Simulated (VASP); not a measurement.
# GaAs in VASP: notebook

GaAs is run at these levels: PBEsol; tasks: single point.

Everything below comes from runs of VASP 6.6.1. Logs are shortened: lines on timing, memory, paths and dates and some standing lists are left out, and cuts for length are marked.

### Step 1. The cell of the first run

Symmetry: I-4m2, No. 119, tetragonal system. Conventional cell: a = 4.002 Å, b = 4.002 Å, c = 5.650 Å, α = 90.00°, β = 90.00°, γ = 90.00°. Within 3.2 Å of Ga (site symmetry -4m2) lie 4 As at 2.45 Å. As (site symmetry -4m2) has 4 Ga at 2.45 Å within 3.2 Å.

### Step 2. Single point, PBEsol

INCAR

```
SYSTEM = GaAs
ALGO     = Normal         ! electronic algorithm
EDIFF    = 1E-6           ! SCF threshold, eV
ENCUT    = 400            ! plane-wave cutoff, eV
GGA      = PS             ! functional
GGA_COMPAT= .False.      
ISIF     = 2              ! what is computed and relaxed
ISMEAR   = -1             ! smearing method
LASPH    = .True.         ! aspherical terms in the spheres
LCHARG   = .True.         ! write CHGCAR
LELF     = .True.         ! ELF
LREAL    = .False.        ! projectors in reciprocal space
LVHAR    = .True.       
LWAVE    = .False.        ! write WAVECAR
NBANDS   = 26             ! bands
NELM     = 120            ! most SCF steps
PREC     = Accurate       ! precision mode
SIGMA    = 0.05           ! smearing width, eV
```

KPOINTS

```
k-points
0
Gamma
  6 6 4
  0 0 0
```

POSCAR

```
GaAs
1.0
    2.8300000000      2.8300000000      0.0000000000
   -2.8300000000      2.8300000000      0.0000000000
    0.0000000000      0.0000000000      5.6498962369
Ga As
2 2
Direct
    0.0000000000      0.0000000000      0.0000000000
    0.5000000000      0.5000000000      0.5000000000
    0.5000000000      0.0000000000      0.2500000000
    0.0000000000      0.5000000000      0.7500000000
```

Potentials or basis: VASP PAW PBE potentials, release 64 (Ga_d, As).

Launch:

```
$ cat potpaw_PBE.64/Ga_d/POTCAR potpaw_PBE.64/As/POTCAR > POTCAR
$ mpirun -np 1 vasp_std > vasp.out
```

OUTCAR:

```text
SYSTEM = GaAs
   EDIFF = 1E-6
   ENCUT = 400
   GGA = PS
   ISIF = 2
   ISMEAR = -1
   LASPH = .True.
   LREAL = .False.
   NELM = 120
   PREC = Accurate

 ion  position               nearest neighbor table
   1  0.000  0.000  0.000-   3 2.45   4 2.45   4 2.45   3 2.45
   2  0.500  0.500  0.500-   3 2.45   4 2.45   3 2.45   4 2.45
   3  0.500  0.000  0.250-   1 2.45   2 2.45   2 2.45   1 2.45
   4  0.000  0.500  0.750-   1 2.45   2 2.45   1 2.45   2 2.45

  LATTYP: Found a simple tetragonal cell.
 ALAT       =     4.0022243815
 C/A-ratio  =     1.4116890255

  Lattice vectors:

 A1 = (   2.8300000000,   2.8300000000,   0.0000000000)
 A2 = (  -2.8300000000,   2.8300000000,   0.0000000000)
 A3 = (   0.0000000000,   0.0000000000,   5.6498962369)

Analysis of symmetry for initial positions (statically):
=====================================================================
 Subroutine PRICEL returns following result:

  LATTYP: Found a body centered tetragonal cell.
 ALAT       =     4.0022243815
 C/A-ratio  =     1.4116890255

  Lattice vectors:

 A1 = (   0.0000000000,  -2.8300000000,  -2.8249481185)
 A2 = (   0.0000000000,   2.8300000000,  -2.8249481184)
 A3 = (   2.8300000000,   0.0000000000,   2.8249481185)

   2 primitive cells build up your supercell.

 Routine SETGRP: Setting up the symmetry group for a
 simple tetragonal supercell.

 Subroutine GETGRP returns: Found  8 space group operations
 (whereof  8 operations were pure point group operations)
 out of a pool of 16 trial point group operations.

The static configuration has the point symmetry D_2d.

Analysis of symmetry for dynamics (positions and initial velocities):
=====================================================================
 Subroutine PRICEL returns following result:

  LATTYP: Found a body centered tetragonal cell.
 ALAT       =     4.0022243815
 C/A-ratio  =     1.4116890255

  Lattice vectors:

 A1 = (   0.0000000000,  -2.8300000000,  -2.8249481185)
 A2 = (   0.0000000000,   2.8300000000,  -2.8249481184)
 A3 = (   2.8300000000,   0.0000000000,   2.8249481185)

   2 primitive cells build up your supercell.

 Routine SETGRP: Setting up the symmetry group for a
 simple tetragonal supercell.

 Subroutine GETGRP returns: Found  8 space group operations
 (whereof  8 operations were pure point group operations)
 out of a pool of 16 trial point group operations.

The dynamic configuration has the point symmetry D_2d.

 Subroutine INISYM returns: Found  8 space group operations
 (whereof  8 operations are pure point group operations),
 and found     2 'primitive' translations

----------------------------------------------------------------------------------------

                                     Primitive cell

  volume of cell :      45.2495

  direct lattice vectors                    reciprocal lattice vectors
     0.000000000 -2.830000000 -2.824948118     0.176678445 -0.176678445 -0.176994401
     0.000000000  2.830000000 -2.824948118     0.176678445  0.176678445 -0.176994401
     2.830000000  0.000000000  2.824948118     0.353356890  0.000000000  0.000000000

  length of vectors
     3.998653757  3.998653757  3.998653757     0.306198570  0.306198570  0.353356890

  position of ions in fractional coordinates (direct lattice)
     0.000000000  0.000000000  0.000000000
     0.750000000  0.250000000  0.500000000

  ion indices of the primitive-cell ions
   primitive index   ion index
                 1           1
                 2           3

----------------------------------------------------------------------------------------

 KPOINTS: k-points

Automatic generation of k-mesh.
 Grid dimensions read from file:
 generate k-points for:    6    6    4

 Generating k-lattice:

  Cartesian coordinates                     Fractional coordinates (reciprocal lattice)
     0.029446408  0.029446408  0.000000000     0.166666667  0.000000000  0.000000000
    -0.029446408  0.029446408  0.000000000     0.000000000  0.166666667  0.000000000
     0.000000000  0.000000000  0.044248600     0.000000000  0.000000000  0.250000000

  Length of vectors
     0.041643509  0.041643509  0.044248600

  Shift w.r.t. Gamma in fractional coordinates (k-lattice)
     0.000000000  0.000000000  0.000000000

 Subroutine IBZKPT returns following result:
 ===========================================

 Found     30 irreducible k-points:

 Following reciprocal coordinates:
            Coordinates               Weight
  0.000000  0.000000  0.000000      1.000000
  0.166667  0.000000  0.000000      4.000000
  0.333333  0.000000  0.000000      4.000000
  0.500000  0.000000  0.000000      2.000000
  0.166667  0.166667  0.000000      4.000000
  0.333333  0.166667  0.000000      8.000000
[... 16 lines left out ...]
  0.333333  0.000000  0.500000      4.000000
  0.500000  0.000000  0.500000      2.000000
 [... further k-points ...]
   k-points           NKPTS =     30   k-points in BZ     NKDIM =     30   number of bands    NBANDS=     26
   number of dos      NEDOS =    301   number of ions     NIONS =      4
   total plane-waves  NPLWV =  31360
   dimension x,y,z NGX =    28 NGY =   28 NGZ =   40
   dimension x,y,z NGXF=    56 NGYF=   56 NGZF=   80
   ions per type =               2   2
   NGX,Y,Z   is equivalent  to a cutoff of  11.63, 11.63, 11.77 a.u.
   NGXF,Y,Z  is equivalent  to a cutoff of  23.26, 23.26, 23.54 a.u.
 SYSTEM =  GaAs
   PREC   = accura    normal or accurate (medium, high low for compatibility)
   ISTART =      0    job   : 0-new  1-cont  2-samecut
   ICHARG =      2    charge: 1-file 2-atom 10-const
   ISPIN  =      1    spin polarized calculation?
   LNONCOLLINEAR =      F non collinear calculations
   LSORBIT =      F    spin-orbit coupling
   LASPH  =      T    aspherical Exc in radial PAW
   ENCUT  =  400.0 eV  29.40 Ry    5.42 a.u.   6.53  6.53  9.21*2*pi/ulx,y,z
   NELM   =    120;   NELMIN=  2; NELMDL= -5     # of ELM steps
   EDIFF  = 0.1E-05   stopping-criterion for ELM
   LREAL  =      F    real-space projection
   EDIFFG = 0.1E-04   stopping-criterion for IOM
   NSW    =      0    number of steps for IOM
   IBRION =     -1    ionic relax: 0-MD 1-quasi-New 2-CG
   NFREE  =      0    steps in history (QN), initial steepest desc. (CG)
   ISIF   =      2    stress and relaxation
   ISYM   =      2    0-nonsym 1-usesym 2-fastsym
   POTIM  = 0.5000    time-step for ionic-motion
   TEBEG  =    0.0;   TEEND  =   0.0 temperature during run
   PSTRESS=    0.0 pullay stress
   NELECT =      36.0000    total number of electrons
   NUPDOWN=      -1.0000    fix difference up-down
   EMIN   =  10.00;   EMAX   =-10.00  energy-range for DOS
   EFERMI =   0.00;   METHOD = LEGACY
   ISMEAR =    -1;   SIGMA  =   0.05  broadening in eV -4-tet -1-fermi 0-gaus
   EFERMI_NEDOS =   21; number of points for ismear=-14 and -15
   IALGO  =     38    algorithm
   IMIX   =      4    mixing-type and parameters
     AMIX     =   0.40;   BMIX     =  1.00
     AMIX_MAG =   1.60;   BMIX_MAG =  1.00
  volume/ion in A,a.u.               =      22.62       152.68
  Fermi-wavevector in a.u.,A,eV,Ry     =   1.204004  2.275237 19.723350  1.449625
  Thomas-Fermi vector in A             =   2.339741
   LORBIT       =      0    0 simple, 1 ext, 2 COOP (PROOUT), +10 PAW based schemes
   GGA     = PS    functional components
   LHFCALC =     F    Hartree Fock is set to
   AEXX    =    0.0000 exact exchange contribution
   IVDW    =     0    specifies the selected vdW correction
   LEPSILON=     F    determine dielectric tensor
   LRPA    =     F    only Hartree local field effects (RPA)
 non-spin polarized calculation
  energy-cutoff  :      400.00
  volume of cell :       90.50
 maximum number of plane-waves:      1667
 NGX is ok and might be reduce to    28

 number of electron      36.0000015 magnetization

 Free energy of the ion-electron system (eV)
  ---------------------------------------------------
  ext. energy  EPLUGINS =         0.00000000
  ---------------------------------------------------
  free energy    TOTEN  =       -18.16334347 eV

  energy without entropy =      -18.16317627  energy(sigma->0) =      -18.16325987

 E-fermi :   4.0447     XC(G=0):  -9.7649

 val. band max:        3.7982354752   @ k =   0.0000   0.0000   0.0000
 cond. band min:       4.2353462913   @ k =   0.0000   0.0000   0.0000
 fundamental gap:      0.4371108161
 Fermi energy:         4.0447497331

 k-point     1 :       0.0000    0.0000    0.0000
  band No.  band energies     occupation
      1     -11.0936      2.00000
      2     -10.9822      2.00000
      3     -10.9822      2.00000
      4     -10.9808      2.00000
      5     -10.9321      2.00000
      6     -10.9321      2.00000
[... 18 lines left out ...]
     25      11.1756      0.00000
     26      13.8905      0.00000

 k-point     2 :       0.1667    0.0000    0.0000
  band No.  band energies     occupation
      1     -11.0879      2.00000
      2     -10.9986      2.00000
      3     -10.9785      2.00000
      4     -10.9750      2.00000
      5     -10.9403      2.00000
      6     -10.9353      2.00000
[... 18 lines left out ...]
     25      12.3049      0.00000
     26      12.5016      0.00000

 k-point     3 :       0.3333    0.0000    0.0000
  band No.  band energies     occupation
      1     -11.0756      2.00000
      2     -11.0319      2.00000
      3     -10.9690      2.00000
      4     -10.9647      2.00000
      5     -10.9512      2.00000
      6     -10.9441      2.00000
[... 572 lines left out ...]
 k-point    23 :       0.3333    0.0000    0.5000
  band No.  band energies     occupation
      1     -11.0560      2.00000
      2     -11.0560      2.00000
      3     -10.9625      2.00000
      4     -10.9625      2.00000
      5     -10.9611      2.00000
      6     -10.9611      2.00000
[... 18 lines left out ...]
     25      11.0545      0.00000
     26      11.0545      0.00000

 k-point    24 :       0.5000    0.0000    0.5000
  band No.  band energies     occupation
      1     -11.0625      2.00000
      2     -11.0625      2.00000
      3     -10.9624      2.00000
      4     -10.9624      2.00000
      5     -10.9617      2.00000
      6     -10.9617      2.00000
[... 18 lines left out ...]
     25      11.3712      0.00000
     26      11.3712      0.00000

 [... further k-points ...]

------------------------ aborting loop because EDIFF is reached ----------------------------------------

  FORCE on cell =-STRESS in cart. coord.  units (eV):
  Direction    XX          YY          ZZ          XY          YZ          ZX
  --------------------------------------------------------------------------------------
  -------------------------------------------------------------------------------------
  Total        0.0225853      0.0225853     -0.0476540      0.0000000     -0.0000000      0.0000000
  in kB        0.3998460      0.3998460     -0.8436585      0.0000000     -0.0000000      0.0000000
  external PRESSURE =      -0.0146555 kB  Pullay stress =       0.0000000 kB

 VOLUME and BASIS-vectors are now :
 -----------------------------------------------------------------------------
  energy-cutoff  :      400.00
  volume of cell :       90.50
      direct lattice vectors                 reciprocal lattice vectors
     2.830000000  2.830000000  0.000000000     0.176678445  0.176678445  0.000000000
    -2.830000000  2.830000000  0.000000000    -0.176678445  0.176678445  0.000000000
     0.000000000  0.000000000  5.649896237     0.000000000  0.000000000  0.176994401

 POSITION                                       TOTAL-FORCE (eV/Angst)
 -----------------------------------------------------------------------------------
      0.00000      0.00000      0.00000         0.000000      0.000000     -0.000000
      0.00000      2.83000      2.82495         0.000000      0.000000      0.000000
      1.41500      1.41500      1.41247        -0.000000     -0.000000     -0.000000
     -1.41500      1.41500      4.23742        -0.000000     -0.000000     -0.000000
 -----------------------------------------------------------------------------------
    total drift:                               -0.000000      0.000000      0.000000

  FREE ENERGIE OF THE ION-ELECTRON SYSTEM (eV)
  ---------------------------------------------------
  free  energy   TOTEN  =       -18.1633434711 eV

  energy  without entropy=      -18.1631762688  energy(sigma->0) =      -18.16325987
```

Wall time 43 s (1 thread of Intel Xeon (Emerald Rapids), shared host); peak memory 0.19 GiB.

What came out:

```yaml
Free_energy: -18.1633 eV
Pressure: 0.0 GPa
Band_gap_on_the_k_mesh: 0.44 eV
```

Caveat: semilocal functionals underestimate gaps, and a narrow one can read as zero; the PAW data sets were made with another functional, which shifts forces and pressure a little.

### Step 3. Single point, PBEsol

INCAR

```
ALGO = Normal
EDIFF = 1E-6
ENCUT = 400
GGA = PS
GGA_COMPAT = False
ISIF = 2
ISMEAR = -1
LASPH = True
LCHARG = False
LREAL = False
LWAVE = False
NBANDS = 26
NELM = 120
PREC = Accurate
SIGMA = 0.05
```

KPOINTS

```
k-points
0
Gamma
  6 6 4
```

Edit POSCAR of step 2 so:

```diff
@@ -4,3 +4,3 @@
    -2.8300000000      2.8300000000      0.0000000000
-    0.0000000000      0.0000000000      5.6498962369
+    0.0000000000      0.0000000000      5.6600000000
 Ga As
```

Potentials or basis: VASP PAW PBE potentials, release 64 (Ga_d, As).

Launch:

```
$ cat potpaw_PBE.64/Ga_d/POTCAR potpaw_PBE.64/As/POTCAR > POTCAR
$ mpirun -np 1 vasp_std > vasp.out
```

OUTCAR:

```text
EDIFF = 1E-6
   ENCUT = 400
   GGA = PS
   ISIF = 2
   ISMEAR = -1
   LASPH = True
   LREAL = False
   NELM = 120
   PREC = Accurate

 ion  position               nearest neighbor table
   1  0.000  0.000  0.000-   3 2.45   4 2.45   4 2.45   3 2.45
   2  0.500  0.500  0.500-   3 2.45   4 2.45   3 2.45   4 2.45
   3  0.500  0.000  0.250-   1 2.45   2 2.45   2 2.45   1 2.45
   4  0.000  0.500  0.750-   1 2.45   2 2.45   1 2.45   2 2.45

  LATTYP: Found a simple tetragonal cell.
 ALAT       =     4.0022243815
 C/A-ratio  =     1.4142135624

  Lattice vectors:

 A1 = (   2.8300000000,   2.8300000000,   0.0000000000)
 A2 = (  -2.8300000000,   2.8300000000,   0.0000000000)
 A3 = (   0.0000000000,   0.0000000000,   5.6600000000)

Analysis of symmetry for initial positions (statically):
=====================================================================
 Subroutine PRICEL returns following result:

[... 186 lines left out ...]
  free energy    TOTEN  =       -18.16344533 eV

  energy without entropy =      -18.16325818  energy(sigma->0) =      -18.16335175

 E-fermi :   4.0217     XC(G=0):  -9.7569

 val. band max:        3.7764194999   @ k =   0.0000   0.0000   0.0000
 cond. band min:       4.2053368100   @ k =   0.0000   0.0000   0.0000
 fundamental gap:      0.4289173101
 Fermi energy:         4.0216628398

 k-point     1 :       0.0000    0.0000    0.0000
  band No.  band energies     occupation
      1     -11.1063      2.00000
      2     -10.9956      2.00000
      3     -10.9956      2.00000
      4     -10.9947      2.00000
      5     -10.9459      2.00000
      6     -10.9459      2.00000
[... 685 lines left out ...]
     25      11.3528      0.00000
     26      11.3528      0.00000

 [... further k-points ...]

------------------------ aborting loop because EDIFF is reached ----------------------------------------

  FORCE on cell =-STRESS in cart. coord.  units (eV):
  Direction    XX          YY          ZZ          XY          YZ          ZX
  --------------------------------------------------------------------------------------
  -------------------------------------------------------------------------------------
  Total       -0.0246474     -0.0246474     -0.1556685      0.0000000     -0.0000000      0.0000000
  in kB       -0.4355748     -0.4355748     -2.7510098      0.0000000     -0.0000000      0.0000000
  external PRESSURE =      -1.2073865 kB  Pullay stress =       0.0000000 kB

 VOLUME and BASIS-vectors are now :
 -----------------------------------------------------------------------------
  energy-cutoff  :      400.00
  volume of cell :       90.66
      direct lattice vectors                 reciprocal lattice vectors
     2.830000000  2.830000000  0.000000000     0.176678445  0.176678445  0.000000000
    -2.830000000  2.830000000  0.000000000    -0.176678445  0.176678445  0.000000000
     0.000000000  0.000000000  5.660000000     0.000000000  0.000000000  0.176678445

 POSITION                                       TOTAL-FORCE (eV/Angst)
 -----------------------------------------------------------------------------------
      0.00000      0.00000      0.00000         0.000000      0.000000      0.000000
      0.00000      2.83000      2.83000        -0.000000     -0.000000     -0.000000
      1.41500      1.41500      1.41500         0.000000      0.000000      0.000000
     -1.41500      1.41500      4.24500         0.000000      0.000000      0.000000
 -----------------------------------------------------------------------------------
    total drift:                               -0.000000      0.000000      0.000000

  FREE ENERGIE OF THE ION-ELECTRON SYSTEM (eV)
  ---------------------------------------------------
  free  energy   TOTEN  =       -18.1634453340 eV

  energy  without entropy=      -18.1632581751  energy(sigma->0) =      -18.16335175
```

OSZICAR:

```text
N       E                     dE             d eps       ncg     rms          rms(c)
DAV:   1     0.210856769919E+03    0.21086E+03   -0.14992E+04  1616   0.168E+03
DAV:   2     0.613156434706E+01   -0.20473E+03   -0.19757E+03  1716   0.371E+02
DAV:   3    -0.178676461866E+02   -0.23999E+02   -0.23759E+02  1962   0.110E+02
DAV:   4    -0.185469209965E+02   -0.67927E+00   -0.67771E+00  1722   0.195E+01
DAV:   5    -0.185624301868E+02   -0.15509E-01   -0.15494E-01  1996   0.277E+00    0.415E+00
DAV:   6    -0.182267084152E+02    0.33572E+00   -0.50759E-01  2292   0.112E+01    0.236E+00
DAV:   7    -0.181658109526E+02    0.60897E-01   -0.21890E-01  2060   0.291E+00    0.742E-01
DAV:   8    -0.181632629408E+02    0.25480E-02   -0.36324E-02  1884   0.233E+00    0.178E-01
DAV:   9    -0.181633685348E+02   -0.10559E-03   -0.43838E-03  1938   0.106E+00    0.618E-02
DAV:  10    -0.181633908967E+02   -0.22362E-04   -0.54590E-04  1836   0.209E-01    0.284E-02
DAV:  11    -0.181634451277E+02   -0.54231E-04   -0.12288E-04  1956   0.763E-02    0.113E-02
DAV:  12    -0.181634445597E+02    0.56800E-06   -0.11690E-05  1736   0.298E-02    0.766E-03
DAV:  13    -0.181634453340E+02   -0.77434E-06   -0.58398E-06  1582   0.915E-03
   1 F= -.18163445E+02 E0= -.18163352E+02  d E =-.187159E-03
```

It took 50 s on 1 thread of Intel Xeon 8481C, shared host; peak memory 0.19 GiB.

Results:

- Free energy: -18.1634 eV
- Pressure: -0.1 GPa
- Band gap on the k mesh: 0.43 eV

Levels at points of the mesh, in eV from the valence-band top:
```
           k point  band 15  band 16  band 17  band 18  band 19  band 20  band 21  band 22
(0.00, 0.00, 0.00)    -2.69     0.00     0.00     0.00     0.43     1.35     1.57     3.69
(0.50, 0.00, 0.00)    -3.39    -3.39    -1.22    -1.22     2.66     2.66     5.54     5.54
(0.50, 0.50, 0.00)    -2.69    -2.69    -2.69    -2.69     1.35     1.35     1.57     1.57
(0.00, 0.00, 0.50)    -1.70    -1.70    -1.70    -1.70     1.90     1.90     3.19     3.19
(0.50, 0.00, 0.50)    -1.14    -1.14    -1.14    -1.14     0.92     0.92     4.58     4.58
(0.50, 0.50, 0.50)    -3.56    -3.56    -3.37    -3.37     4.58     4.58     4.62     4.62
```

Caveat: semilocal functionals underestimate gaps, and a narrow one can read as zero; the PAW data sets were made with another functional, which shifts forces and pressure a little. A k mesh can miss the band edges.
